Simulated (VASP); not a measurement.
# CaSe (Fm-3m) in VASP: a series of runs, part 2 of 2

VASP 6.6.1. The steps go on from the part before.

## (3) Elastic constants, PBEsol

This run uses another cell than the first one, of 21.90 Å³/atom.

Contents of INCAR:

```
PREC = Accurate
ENCUT = 600
EDIFF = 1E-8
ISMEAR = 0
SIGMA = 0.01
LREAL = False
LASPH = True
NELM = 100
ALGO = Normal
ISIF = 3
LWAVE = False
LCHARG = True
GGA = PS
IBRION = 6
NFREE = 2
POTIM = 0.015
NSW = 1
```

Contents of KPOINTS:

```
regular mesh
0
Gamma
  8 8 8
```

Contents of POSCAR:

```
CaSe
1.0
    0.0000000000      2.7975947934      2.7975947934
    2.7975947934      0.0000000000      2.7975947934
    2.7975947934      2.7975947934      0.0000000000
Ca Se
1 1
Direct
    0.0000000000      0.0000000000      0.0000000000
    0.5000000000      0.5000000000      0.5000000000
```

Potentials or basis: VASP PAW PBE potentials, release 64 (Ca_sv, Se).

The run is started by

```sh
$ cat potpaw_PBE.64/Ca_sv/POTCAR potpaw_PBE.64/Se/POTCAR > POTCAR
$ mpirun -np 1 vasp_std > vasp.out
```

OUTCAR:

```text
PREC = Accurate
   ENCUT = 600
   EDIFF = 1E-8
   ISMEAR = 0
   LREAL = False
   LASPH = True
   NELM = 100
   ISIF = 3
   GGA = PS
   IBRION = 6
   NFREE = 2
   POTIM = 0.015
   NSW = 1

 ion  position               nearest neighbor table
   1  0.000  0.000  0.000-   2 2.80   2 2.80   2 2.80   2 2.80   2 2.80   2 2.80
   2  0.500  0.500  0.500-   1 2.80   1 2.80   1 2.80   1 2.80   1 2.80   1 2.80

  LATTYP: Found a face centered cubic cell.
 ALAT       =     5.5951895868

  Lattice vectors:

 A1 = (   0.0000000000,   2.7975947934,   2.7975947934)
 A2 = (   2.7975947934,   0.0000000000,   2.7975947934)
 A3 = (   2.7975947934,   2.7975947934,   0.0000000000)

Analysis of symmetry for initial positions (statically):
=====================================================================
 Subroutine PRICEL returns:
 Original cell was already a primitive cell.

 Routine SETGRP: Setting up the symmetry group for a
 face centered cubic supercell.

 Subroutine GETGRP returns: Found 48 space group operations
 (whereof 48 operations were pure point group operations)
 out of a pool of 48 trial point group operations.

The static configuration has the point symmetry O_h .

Analysis of symmetry for dynamics (positions and initial velocities):
=====================================================================
 Subroutine PRICEL returns:
 Original cell was already a primitive cell.

 Routine SETGRP: Setting up the symmetry group for a
[... 732 lines left out ...]
      8       3.6180      2.00000
      9       7.1069      0.00000
     10       7.1076      0.00000
     11       7.1076      0.00000
     12       7.7844      0.00000
[... 374 lines left out ...]
  FREE ENERGIE OF THE ION-ELECTRON SYSTEM (eV)
  ---------------------------------------------------
  free  energy   TOTEN  =        -9.8748569144 eV

  energy  without entropy=       -9.8748569144  energy(sigma->0) =       -9.87485691

 INTERNAL STRAIN TENSORS FROM STRAINED CELLS
 ============================================

 INTERNAL STRAIN TENSOR FOR ION    1 for displacements in x,y,z  (eV/Angst):
          X           Y           Z          XY          YZ          ZX
  --------------------------------------------------------------------------------
  x     0.00000    -0.00000     0.00000     0.00000     0.00000    -0.00000
  y    -0.00000    -0.00000    -0.00000    -0.00000     0.00000    -0.00000
  z     0.00000     0.00000    -0.00000     0.00000    -0.00000     0.00000

 INTERNAL STRAIN TENSORS FROM DISPLACED ATOMS
 ============================================

 INTERNAL STRAIN TENSOR FOR ION    1 for displacements in x,y,z  (eV/Angst):
          X           Y           Z          XY          YZ          ZX
  --------------------------------------------------------------------------------
  x     0.00000     0.00000     0.00000     0.00000     0.00000     0.00000
  y     0.00000     0.00000     0.00000     0.00000     0.00000     0.00000
  z     0.00000     0.00000     0.00000     0.00000     0.00000     0.00000

 INTERNAL STRAIN TENSOR FOR ION    2 for displacements in x,y,z  (eV/Angst):
          X           Y           Z          XY          YZ          ZX
  --------------------------------------------------------------------------------
  x     0.00000     0.00000     0.00000     0.00000     0.00000     0.00000
  y     0.00000     0.00000     0.00000     0.00000     0.00000     0.00000
  z     0.00000     0.00000     0.00000     0.00000     0.00000     0.00000

 Eigenvectors and eigenvalues of the dynamical matrix
 ----------------------------------------------------

   1 f  =    7.206811 THz    45.281731 2PiTHz  240.393349 cm-1    29.804963 meV
             X         Y         Z           dx          dy          dz
      0.000000  0.000000  0.000000     0.000000    0.814549    0.000000
      2.797595  2.797595  2.797595     0.000000   -0.580095    0.000000
[... 21 lines left out ...]
   6 f/i=    0.001310 THz     0.008231 2PiTHz    0.043695 cm-1     0.005417 meV
             X         Y         Z           dx          dy          dz
      0.000000  0.000000  0.000000     0.000000    0.000000   -0.580095
      2.797595  2.797595  2.797595     0.000000    0.000000   -0.814549

--------------------------------------------------------------------------------------------------------

 ELASTIC MODULI CONTR FROM IONIC RELAXATION (kBar)
 Direction    XX          YY          ZZ          XY          YZ          ZX
 --------------------------------------------------------------------------------
 XX           0.0000      0.0000      0.0000      0.0000      0.0000      0.0000
 YY           0.0000      0.0000      0.0000      0.0000      0.0000      0.0000
 ZZ           0.0000      0.0000      0.0000      0.0000      0.0000      0.0000
 XY           0.0000      0.0000      0.0000      0.0000      0.0000      0.0000
 YZ           0.0000      0.0000      0.0000      0.0000      0.0000      0.0000
 ZX           0.0000      0.0000      0.0000      0.0000      0.0000      0.0000
 --------------------------------------------------------------------------------

 TOTAL ELASTIC MODULI (kBar)
 Direction    XX          YY          ZZ          XY          YZ          ZX
 --------------------------------------------------------------------------------
 XX        2098.2776    175.1791    175.1791     -0.0000     -0.0000     -0.0000
 YY         175.1791   2098.2776    175.1791     -0.0000     -0.0000      0.0000
 ZZ         175.1791    175.1791   2098.2776     -0.0000      0.0000      0.0000
 XY          -0.0000     -0.0000     -0.0000    274.6599      0.0000      0.0000
 YZ          -0.0000     -0.0000      0.0000      0.0000    274.6599     -0.0000
 ZX          -0.0000      0.0000      0.0000      0.0000     -0.0000    274.6599
 --------------------------------------------------------------------------------
```

OSZICAR:

```text
N       E                     dE             d eps       ncg     rms          rms(c)
DAV:   1     0.116599546984E+03    0.11660E+03   -0.84922E+03   696   0.140E+03
DAV:   2    -0.429711224753E+01   -0.12090E+03   -0.11702E+03   780   0.311E+02
DAV:   3    -0.969759825008E+01   -0.54005E+01   -0.52222E+01   920   0.588E+01
[... 206 lines left out ...]
DAV:   4    -0.987485528734E+01    0.32715E-04   -0.16844E-04  1764   0.808E-02    0.153E-02
DAV:   5    -0.987485693790E+01   -0.16506E-05   -0.18072E-05  1720   0.333E-02    0.931E-03
DAV:   6    -0.987485696499E+01   -0.27089E-07   -0.80978E-07  1848   0.909E-03    0.510E-03
DAV:   7    -0.987485691485E+01    0.50142E-07   -0.14919E-07  1804   0.409E-03    0.940E-04
DAV:   8    -0.987485691445E+01    0.39904E-09   -0.29674E-08  1656   0.189E-03
  17 F= -.98748569E+01 E0= -.98748569E+01  d E =-.160021E-15
```

stdout:

```text
POSCAR found type information on POSCAR CaSe
 POSCAR found :  2 types and       2 ions
 scaLAPACK will be used
 -----------------------------------------------------------------------------
|                                                                             |
|                                                                             |
|     You enforced a specific xc type in the INCAR file but a different       |
|     I HOPE YOU KNOW WHAT YOU ARE DOING!                                     |
|                                                                             |
[... 33 lines left out ...]
 Finite differences progress:
 bond charge predicted
 Finite differences progress:
 bond charge predicted
 Finite differences progress:
 bond charge predicted
 Finite differences progress:
 bond charge predicted
 Finite differences progress:
 bond charge predicted
 Finite differences progress:
```

It took 16 min on 1 thread of Oxide Virtual Turin-like, shared host; peak memory 0.3 GiB.

What came out:

| Item | Value |
| --- | --- |
| Elastic constants C11, C12, C44 | 220, 28, 27 GPa |
| Voigt bulk modulus | 92 GPa |
| Highest phonon frequency at Γ, LO-TO splitting left out | 240 cm⁻¹ |

Phonon frequencies in cm⁻¹ (negative: imaginary):
```tsv
q point	frequencies
(0.000, 0.000, 0.000)	0 0 0 240 240 240
```

Elastic tensor in Voigt notation (GPa, in the Cartesian axes of the cell as first typed):
```
220  28  28   0   0   0
 28 220  28   0   0   0
 28  28 220   0   0   0
  0   0   0  27   0   0
  0   0   0   0  27   0
  0   0   0   0   0  27
```

Clamped-ion elastic tensor (GPa):
```
220  28  28   0   0   0
 28 220  28   0   0   0
 28  28 220   0   0   0
  0   0   0  27   0   0
  0   0   0   0  27   0
  0   0   0   0   0  27
```

On the elastic constants: the cell is under a pressure of 10.4 GPa, the mean of the first three numbers on the first "in kB" line of OUTCAR. By convention, VASP's IBRION = 6 tables give the curvature of the energy in logarithmic strain, while the moduli and stability follow from the slopes of stress against strain. In a stressed cell the two differ by the pressure in the nine constants of the upper-left block (C11, C12, …, C33). So 10.4 GPa was added to those nine, and the others, such as C44, are unchanged. That makes C11 220 GPa in place of 210, and the Voigt bulk modulus 92 GPa in place of 82. The table in the OUTCAR excerpt is as VASP printed it.

Caveat: the cell is under stress, which shifts elastic constants; the PAW data sets were made with another functional, which shifts forces and pressure a little.

## (4) Elastic constants, PBEsol

This run uses another cell than the first one, of 22.69 Å³/atom.

Contents of INCAR:

```
  ALGO = Normal
  EDIFF = 1E-8
  ENCUT = 600
  GGA = PS
  IBRION = 6
  ISIF = 3
  ISMEAR = 0
  LASPH = True
  LCHARG = False
  LREAL = False
  LWAVE = False
  NBANDS = 15
  NELM = 100
  NFREE = 2
  NSW = 1
  POTIM = 0.015
  PREC = Accurate
  SIGMA = 0.01
```

Contents of KPOINTS:

```
k-points
0
Gamma
  8 8 8
```

Contents of POSCAR:

```
CaSe
1.0
    0.0000000000      2.8310888239      2.8310888239
    2.8310888239      0.0000000000      2.8310888239
    2.8310888239      2.8310888239      0.0000000000
Ca Se
1 1
Direct
    0.0000000000      0.0000000000      0.0000000000
    0.5000000000      0.5000000000      0.5000000000
```

The run is started by

```sh
$ cat potpaw_PBE.64/Ca_sv/POTCAR potpaw_PBE.64/Se/POTCAR > POTCAR
$ mpirun -np 1 vasp_std > vasp.out
```

Run time: 16 min. Hardware: 1 thread of Oxide Virtual Turin-like, shared host; peak memory 0.33 GiB.

The run converged. Its results:

| Property | Result |
| --- | --- |
| Elastic constants C11, C12, C44 | 191, 25, 28 GPa |
| Voigt bulk modulus | 81 GPa |
| Highest phonon frequency at Γ, LO-TO splitting left out | 226 cm⁻¹ |

Phonon frequencies in cm⁻¹ (negative: imaginary):
```csv
q point,frequencies
"(0.000, 0.000, 0.000)",0 0 0 226 226 226
```

Elastic tensor in Voigt notation (GPa, in the Cartesian axes of the cell as first typed):
```
191  25  25   0   0   0
 25 191  25   0   0   0
 25  25 191   0   0   0
  0   0   0  28   0   0
  0   0   0   0  28   0
  0   0   0   0   0  28
```

Clamped-ion elastic tensor (GPa):
```
191  25  25   0   0   0
 25 191  25   0   0   0
 25  25 191   0   0   0
  0   0   0  28   0   0
  0   0   0   0  28   0
  0   0   0   0   0  28
```

On the elastic constants: here the cell is under a pressure of 7.3 GPa, so 7.3 GPa was added to the nine constants of the upper-left block (C11, C12, …, C33). That makes C11 191 GPa in place of 184, and the Voigt bulk modulus 81 GPa in place of 73.

Caveat: the cell is under stress, which shifts elastic constants; the PAW data sets were made with another functional, which shifts forces and pressure a little.
